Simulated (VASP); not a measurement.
# Ru (P6_3/mmc) in VASP: notebook

Ru is run at these levels: LDA; tasks: single point.

Program: VASP 6.6.1. These are calculated values, not measurements. Logs are shortened: lines on timing, memory, paths and dates and some standing lists are left out, and cuts for length are marked.

### 1 The cell of the first run

It takes space group P6_3/mmc (No. 194, hexagonal). Conventional cell: a = 2.776 Å, b = 2.776 Å, c = 4.393 Å, α = 90.00°, β = 90.00°, γ = 120.00°. Ru (site symmetry -6m2) has 12 Ru at 2.72 to 2.78 Å within 3.6 Å.

### 2 Single point, LDA

Contents of INCAR:

```
  ALGO = Normal
  EDIFF = 1E-6
  ENCUT = 500
  GGA_COMPAT = F
  ISIF = 2
  ISMEAR = 0
  LASPH = T
  LCHARG = F
  LREAL = F
  LWAVE = F
  NBANDS = 21
  NELM = 120
  PREC = Accurate
  SIGMA = 0.05
```

Contents of KPOINTS:

```
k-points
0
Gamma
  12 12 7
```

Contents of POSCAR:

```
Ru
1.0
    2.7761117499      0.0000000000      0.0000000000
   -1.3880558750      2.4041837736      0.0000000000
    0.0000000000      0.0000000000      4.3931676036
Ru
2
Direct
    0.3333333333      0.6666666667      0.2500000000
    0.6666666667      0.3333333333      0.7500000000
```

Potentials or basis: VASP PAW LDA potentials, release 64 (Ru_pv).

Command:

```bash
$ cat potpaw_LDA.64/Ru_pv/POTCAR > POTCAR
$ mpirun -np 1 vasp_std > vasp.out
```

OUTCAR:

```text
EDIFF = 1E-6
   ENCUT = 500
   ISIF = 2
   ISMEAR = 0
   LASPH = T
   LREAL = F
   NELM = 120
   PREC = Accurate

 ion  position               nearest neighbor table
   1  0.333  0.667  0.250-   2 2.72   2 2.72   2 2.72   2 2.72   2 2.72   2 2.72
   2  0.667  0.333  0.750-   1 2.72   1 2.72   1 2.72   1 2.72   1 2.72   1 2.72

  LATTYP: Found a hexagonal cell.
 ALAT       =     2.7761117499
 C/A-ratio  =     1.5824894671

  Lattice vectors:

 A1 = (   2.7761117499,   0.0000000000,   0.0000000000)
 A2 = (  -1.3880558750,   2.4041837736,   0.0000000000)
 A3 = (   0.0000000000,   0.0000000000,   4.3931676036)

Analysis of symmetry for initial positions (statically):
=====================================================================
 Subroutine PRICEL returns:
 Original cell was already a primitive cell.

 Routine SETGRP: Setting up the symmetry group for a
 hexagonal supercell.

 Subroutine GETGRP returns: Found 24 space group operations
 (whereof 12 operations were pure point group operations)
 out of a pool of 24 trial point group operations.

The static configuration has the point symmetry D_3d.
 The point group associated with its full space group is D_6h.

Analysis of symmetry for dynamics (positions and initial velocities):
=====================================================================
 Subroutine PRICEL returns:
 Original cell was already a primitive cell.

 Routine SETGRP: Setting up the symmetry group for a
 hexagonal supercell.

 Subroutine GETGRP returns: Found 24 space group operations
 (whereof 12 operations were pure point group operations)
 out of a pool of 24 trial point group operations.

The dynamic configuration has the point symmetry D_3d.
 The point group associated with its full space group is D_6h.

 Subroutine INISYM returns: Found 24 space group operations
 (whereof 12 operations are pure point group operations),
 and found     1 'primitive' translations

----------------------------------------------------------------------------------------

                                     Primitive cell

  volume of cell :      29.3212

  direct lattice vectors                    reciprocal lattice vectors
     2.776111750  0.000000000  0.000000000     0.360216047  0.207970791  0.000000000
    -1.388055875  2.404183774  0.000000000     0.000000000  0.415941581  0.000000000
     0.000000000  0.000000000  4.393167604     0.000000000  0.000000000  0.227626189

  length of vectors
     2.776111750  2.776112161  4.393167604     0.415941643  0.415941581  0.227626189

  position of ions in fractional coordinates (direct lattice)
     0.333333333  0.666666667  0.250000000
     0.666666667  0.333333333  0.750000000

  ion indices of the primitive-cell ions
   primitive index   ion index
                 1           1
                 2           2

----------------------------------------------------------------------------------------

 KPOINTS: k-points

Automatic generation of k-mesh.
 Grid dimensions read from file:
 generate k-points for:   12   12    7

 Generating k-lattice:

  Cartesian coordinates                     Fractional coordinates (reciprocal lattice)
     0.030018004  0.017330899  0.000000000     0.083333333  0.000000000  0.000000000
     0.000000000  0.034661798  0.000000000     0.000000000  0.083333333  0.000000000
     0.000000000  0.000000000  0.032518027     0.000000000  0.000000000  0.142857143

  Length of vectors
     0.034661804  0.034661798  0.032518027

  Shift w.r.t. Gamma in fractional coordinates (k-lattice)
     0.000000000  0.000000000  0.000000000

 Subroutine IBZKPT returns following result:
 ===========================================

 Found     76 irreducible k-points:

 Following reciprocal coordinates:
            Coordinates               Weight
  0.000000  0.000000  0.000000      1.000000
  0.083333  0.000000  0.000000      6.000000
  0.166667  0.000000  0.000000      6.000000
  0.250000 -0.000000  0.000000      6.000000
  0.333333 -0.000000  0.000000      6.000000
  0.416667 -0.000000  0.000000      6.000000
[... 16 lines left out ...]
  0.250000 -0.000000  0.142857     12.000000
  0.333333 -0.000000  0.142857     12.000000
 [... further k-points ...]
   k-points           NKPTS =     76   k-points in BZ     NKDIM =     76   number of bands    NBANDS=     21
   number of dos      NEDOS =    301   number of ions     NIONS =      2
   total plane-waves  NPLWV =  12800
   dimension x,y,z NGX =    20 NGY =   20 NGZ =   32
   dimension x,y,z NGXF=    40 NGYF=   40 NGZF=   64
   ions per type =               2
   NGX,Y,Z   is equivalent  to a cutoff of  11.98, 11.98, 12.11 a.u.
   NGXF,Y,Z  is equivalent  to a cutoff of  23.95, 23.95, 24.22 a.u.
 SYSTEM =  unknown system
   PREC   = accura    normal or accurate (medium, high low for compatibility)
   ISTART =      0    job   : 0-new  1-cont  2-samecut
   ICHARG =      2    charge: 1-file 2-atom 10-const
   ISPIN  =      1    spin polarized calculation?
   LNONCOLLINEAR =      F non collinear calculations
   LSORBIT =      F    spin-orbit coupling
   LASPH  =      T    aspherical Exc in radial PAW
   ENCUT  =  500.0 eV  36.75 Ry    6.06 a.u.   5.06  5.06  8.01*2*pi/ulx,y,z
   NELM   =    120;   NELMIN=  2; NELMDL= -5     # of ELM steps
   EDIFF  = 0.1E-05   stopping-criterion for ELM
   LREAL  =      F    real-space projection
   EDIFFG = 0.1E-04   stopping-criterion for IOM
   NSW    =      0    number of steps for IOM
   IBRION =     -1    ionic relax: 0-MD 1-quasi-New 2-CG
   NFREE  =      0    steps in history (QN), initial steepest desc. (CG)
   ISIF   =      2    stress and relaxation
   ISYM   =      2    0-nonsym 1-usesym 2-fastsym
   POTIM  = 0.5000    time-step for ionic-motion
   TEBEG  =    0.0;   TEEND  =   0.0 temperature during run
   PSTRESS=    0.0 pullay stress
   NELECT =      28.0000    total number of electrons
   NUPDOWN=      -1.0000    fix difference up-down
   EMIN   =  10.00;   EMAX   =-10.00  energy-range for DOS
   EFERMI =   0.00;   METHOD = LEGACY
   ISMEAR =     0;   SIGMA  =   0.05  broadening in eV -4-tet -1-fermi 0-gaus
   EFERMI_NEDOS =   21; number of points for ismear=-14 and -15
   IALGO  =     38    algorithm
   IMIX   =      4    mixing-type and parameters
     AMIX     =   0.40;   BMIX     =  1.00
     AMIX_MAG =   1.60;   BMIX_MAG =  1.00
  volume/ion in A,a.u.               =      14.66        98.93
  Fermi-wavevector in a.u.,A,eV,Ry     =   1.612130  3.046484 35.361038  2.598963
  Thomas-Fermi vector in A             =   2.707409
   LORBIT       =      0    0 simple, 1 ext, 2 COOP (PROOUT), +10 PAW based schemes
   GGA     = CA    functional components
   LHFCALC =     F    Hartree Fock is set to
   AEXX    =    0.0000 exact exchange contribution
   IVDW    =     0    specifies the selected vdW correction
   LEPSILON=     F    determine dielectric tensor
   LRPA    =     F    only Hartree local field effects (RPA)
 non-spin polarized calculation
 Gauss-broadening in eV      SIGMA  =   0.05
  energy-cutoff  :      500.00
  volume of cell :       29.32
 maximum number of plane-waves:       759
   NGX = 11   NGY = 11   NGZ = 17

 number of electron      27.9999994 magnetization

 Free energy of the ion-electron system (eV)
  ---------------------------------------------------
  ext. energy  EPLUGINS =         0.00000000
  ---------------------------------------------------
  free energy    TOTEN  =       -21.06677509 eV

  energy without entropy =      -21.06468741  energy(sigma->0) =      -21.06573125

 E-fermi :  11.3538     XC(G=0): -13.9168

 val. band max:       11.2942553989   @ k =   0.3333   0.2500   0.2857
 cond. band min:      11.3566743990   @ k =   0.3333   0.1667   0.2857
 fundamental gap:      0.0624190001
 Fermi energy:        11.3538340076

 k-point     1 :       0.0000    0.0000    0.0000
  band No.  band energies     occupation
      1     -31.8637      2.00000
      2     -31.1378      2.00000
      3     -31.1378      2.00000
      4     -31.0020      2.00000
      5     -31.0020      2.00000
      6     -30.9631      2.00000
[... 13 lines left out ...]
     20      21.3731      0.00000
     21      21.3787      0.00000

 k-point     2 :       0.0833    0.0000    0.0000
  band No.  band energies     occupation
      1     -31.8452      2.00000
      2     -31.1767      2.00000
      3     -31.1510      2.00000
      4     -31.0427      2.00000
      5     -31.0075      2.00000
      6     -30.9718      2.00000
[... 13 lines left out ...]
     20      21.3730      0.00000
     21      21.3783      0.00000

 k-point     3 :       0.1667    0.0000    0.0000
  band No.  band energies     occupation
      1     -31.7919      2.00000
      2     -31.2831      2.00000
      3     -31.1860      2.00000
      4     -31.1518      2.00000
      5     -31.0236      2.00000
      6     -30.9981      2.00000
[... 13 lines left out ...]
     20      21.3730      0.00000
     21      21.3774      0.00000

 k-point     4 :       0.2500   -0.0000    0.0000
  band No.  band energies     occupation
      1     -31.7116      2.00000
      2     -31.4288      2.00000
      3     -31.2964      2.00000
      4     -31.2319      2.00000
      5     -31.0470      2.00000
      6     -31.0415      2.00000
[... 13 lines left out ...]
     20      21.3729      0.00000
     21      21.3762      0.00000

 k-point     5 :       0.3333   -0.0000    0.0000
  band No.  band energies     occupation
      1     -31.6166      2.00000
      2     -31.5745      2.00000
      3     -31.4362      2.00000
      4     -31.2763      2.00000
      5     -31.0994      2.00000
      6     -31.0715      2.00000
[... 13 lines left out ...]
     20      21.3702      0.00000
     21      21.3732      0.00000

 k-point     6 :       0.4167   -0.0000    0.0000
  band No.  band energies     occupation
      1     -31.6812      2.00000
      2     -31.5359      2.00000
      3     -31.5277      2.00000
      4     -31.3081      2.00000
      5     -31.1611      2.00000
      6     -31.0900      2.00000
[... 13 lines left out ...]
     20      21.3725      0.00000
     21      21.4042      0.00000

 k-point     7 :       0.5000   -0.0000    0.0000
  band No.  band energies     occupation
      1     -31.7202      2.00000
      2     -31.5719      2.00000
      3     -31.4857      2.00000
      4     -31.3195      2.00000
      5     -31.1931      2.00000
      6     -31.0969      2.00000
[... 13 lines left out ...]
     20      21.3719      0.00000
     21      21.6623      0.00000
[... 291 lines left out ...]
      1     -31.8210      2.00000
      2     -31.1312      2.00000
      3     -31.1312      2.00000
      4     -31.0098      2.00000
      5     -31.0088      2.00000
      6     -31.0088      2.00000
[... 13 lines left out ...]
     20      21.3731      0.00000
     21      21.6596      0.00000

 k-point    21 :       0.0833    0.0000    0.1429
  band No.  band energies     occupation
      1     -31.8050      2.00000
      2     -31.1688      2.00000
      3     -31.1440      2.00000
      4     -31.0676      2.00000
      5     -31.0147      2.00000
      6     -30.9986      2.00000
[... 13 lines left out ...]
     20      21.3730      0.00000
     21      21.6636      0.00000

 k-point    22 :       0.1667    0.0000    0.1429
  band No.  band energies     occupation
      1     -31.7604      2.00000
      2     -31.2709      2.00000
      3     -31.1808      2.00000
      4     -31.1780      2.00000
      5     -31.0317      2.00000
      6     -31.0153      2.00000
[... 13 lines left out ...]
     20      21.3730      0.00000
     21      21.6990      0.00000

 k-point    23 :       0.2500   -0.0000    0.1429
  band No.  band energies     occupation
      1     -31.7007      2.00000
      2     -31.4044      2.00000
      3     -31.3241      2.00000
      4     -31.2229      2.00000
      5     -31.0562      2.00000
      6     -31.0499      2.00000
[... 13 lines left out ...]
     20      21.3729      0.00000
     21      21.8626      0.00000

 k-point    24 :       0.3333   -0.0000    0.1429
  band No.  band energies     occupation
      1     -31.6727      2.00000
      2     -31.5056      2.00000
      3     -31.4499      2.00000
      4     -31.2663      2.00000
      5     -31.0980      2.00000
      6     -31.0818      2.00000
[... 13 lines left out ...]
     20      21.3728      0.00000
     21      22.0701      0.00000

 [... further k-points ...]

------------------------ aborting loop because EDIFF is reached ----------------------------------------

  FORCE on cell =-STRESS in cart. coord.  units (eV):
  Direction    XX          YY          ZZ          XY          YZ          ZX
  --------------------------------------------------------------------------------------
  -------------------------------------------------------------------------------------
  Total       -5.6274852     -5.6274874     -5.9279595      0.0000000      0.0000000     -0.0000000
  in kB     -307.4981903   -307.4983117   -323.9167674      0.0000000      0.0000000     -0.0000000
  external PRESSURE =    -312.9710898 kB  Pullay stress =       0.0000000 kB

 VOLUME and BASIS-vectors are now :
 -----------------------------------------------------------------------------
  energy-cutoff  :      500.00
  volume of cell :       29.32
      direct lattice vectors                 reciprocal lattice vectors
     2.776111750  0.000000000  0.000000000     0.360216047  0.207970791  0.000000000
    -1.388055875  2.404183774  0.000000000     0.000000000  0.415941581  0.000000000
     0.000000000  0.000000000  4.393167604     0.000000000  0.000000000  0.227626189

 POSITION                                       TOTAL-FORCE (eV/Angst)
 -----------------------------------------------------------------------------------
     -0.00000      1.60279      1.09829        -0.000000      0.000000      0.000000
      1.38806      0.80139      3.29488         0.000000     -0.000000      0.000000
 -----------------------------------------------------------------------------------
    total drift:                               -0.000000      0.000000     -0.000000

  FREE ENERGIE OF THE ION-ELECTRON SYSTEM (eV)
  ---------------------------------------------------
  free  energy   TOTEN  =       -21.0667750880 eV

  energy  without entropy=      -21.0646874076  energy(sigma->0) =      -21.06573125
```

Wall time 31 s (1 thread of Intel Xeon 8481C, shared host); peak memory 0.15 GiB.

What came out:

| Item | Value |
| --- | --- |
| Free energy | -21.0668 eV |
| Pressure | -31.3 GPa |
| Band gap on the k mesh | zero (bands 14 and 15 overlap by 2.63 eV) |

Caveat: the cell stands under tension.

### 3 Single point, LDA

This run uses another cell than the first one, of 14.12 Å³/atom.

Contents of INCAR:

```
ALGO = Normal
EDIFF = 1E-6
ENCUT = 500
GGA_COMPAT = F
ISIF = 2
ISMEAR = 0
LASPH = T
LCHARG = F
LREAL = F
LWAVE = F
NBANDS = 21
NELM = 120
PREC = Accurate
SIGMA = 0.05
```

KPOINTS is that of step 2.

Contents of POSCAR:

```
Ru
1.0
    2.7414067149      0.0000000000      0.0000000000
   -1.3707033574      2.3741283257      0.0000000000
    0.0000000000      0.0000000000      4.3382472512
Ru
2
Direct
    0.3333333333      0.6666666667      0.2500000000
    0.6666666667      0.3333333333      0.7500000000
```

Potentials or basis: VASP PAW LDA potentials, release 64 (Ru_pv).

Command:

```bash
$ cat potpaw_LDA.64/Ru_pv/POTCAR > POTCAR
$ mpirun -np 1 vasp_std > vasp.out
```

It took 21 s on 1 thread of Intel Xeon 8481C, shared host; peak memory 0.15 GiB.

It converged, with:

```
Free energy            : -21.2499 eV
Pressure               : -22.7 GPa
Band gap on the k mesh : zero (bands 14 and 15 overlap by 2.80 eV)
```

Stress tensor (GPa, compression positive):
```
-22.34   0.00   0.00
  0.00 -22.34   0.00
  0.00   0.00 -23.40
```

Levels at points of the mesh, in eV from the Fermi level:
```csv
k point,band 12,band 13,band 14,band 15,band 16,band 17
"(0.00, 0.00, 0.00)",-1.86,-1.86,-1.35,-1.35,1.09,1.09
"(0.50, 0.00, 0.00)",-1.76,-1.49,1.30,1.70,1.78,3.84
```

Caveat: the cell stands under tension.

### 4 Single point, LDA

This run uses another cell than the first one, of 13.57 Å³/atom.

Contents of INCAR:

```
PREC = Accurate ; ENCUT = 500
EDIFF = 1E-6 ; ISMEAR = 0
SIGMA = 0.05 ; LREAL = False
LASPH = True ; NELM = 120
ALGO = Normal ; ISIF = 2
LWAVE = False ; LCHARG = False
NBANDS = 21 ; GGA_COMPAT = False
```

Contents of KPOINTS:

```
regular mesh
0
Gamma
  12 12 7
```

Contents of POSCAR:

```
Ru
1.0
    2.7058000000      0.0000000000      0.0000000000
   -1.3529000000      2.3432920000      0.0000000000
    0.0000000000      0.0000000000      4.2819000000
Ru
2
Direct
    0.3333333333      0.6666666667      0.2500000000
    0.6666666667      0.3333333333      0.7500000000
```

Command:

```bash
$ cat potpaw_LDA.64/Ru_pv/POTCAR > POTCAR
$ mpirun -np 1 vasp_std > vasp.out
```

It took 23 s on 1 thread of Intel Xeon 8481C, shared host; peak memory 0.15 GiB.

It converged, with:

* Free energy: -21.3668 eV
* Pressure: -11.6 GPa
* Band gap on the k mesh: zero (bands 14 and 15 overlap by 2.98 eV)

Stress tensor (GPa, compression positive):
```
-11.54   0.00   0.00
  0.00 -11.54   0.00
  0.00   0.00 -11.86
```

Levels at points of the mesh, in eV from the Fermi level:
```csv
k point,band 12,band 13,band 14,band 15,band 16,band 17
"(0.00, 0.00, 0.00)",-1.97,-1.97,-1.43,-1.43,1.16,1.16
"(0.50, 0.00, 0.00)",-1.83,-1.57,1.40,1.82,1.90,4.04
```

Caveat: the cell stands under tension.

### 5 Summary

| cell | gap on the mesh (eV) | pressure (GPa) |
| --- | --- | --- |
| a = 2.776, b = 2.776, c = 4.393 Å, angles 90.0, 90.0, 120.0°, 2 atoms | none | -31.3 |
| a = 2.741, b = 2.741, c = 4.338 Å, angles 90.0, 90.0, 120.0°, 2 atoms | none | -22.7 |
| a = 2.706, b = 2.706, c = 4.282 Å, angles 90.0, 90.0, 120.0°, 2 atoms | none | -11.6 |

Alike in all rows: task single point; level LDA; potentials or basis VASP PAW LDA potentials, release 64 (Ru_pv); no spin polarisation; k mesh 12 × 12 × 7; cutoff (eV) 500; smearing gaussian 0.05 eV.

Caveats: the cell stands under tension.

Absolute energies hang on the potentials; compare differences alone.

The gap in the log of VASP goes by the Fermi energy; the results here count the filled bands.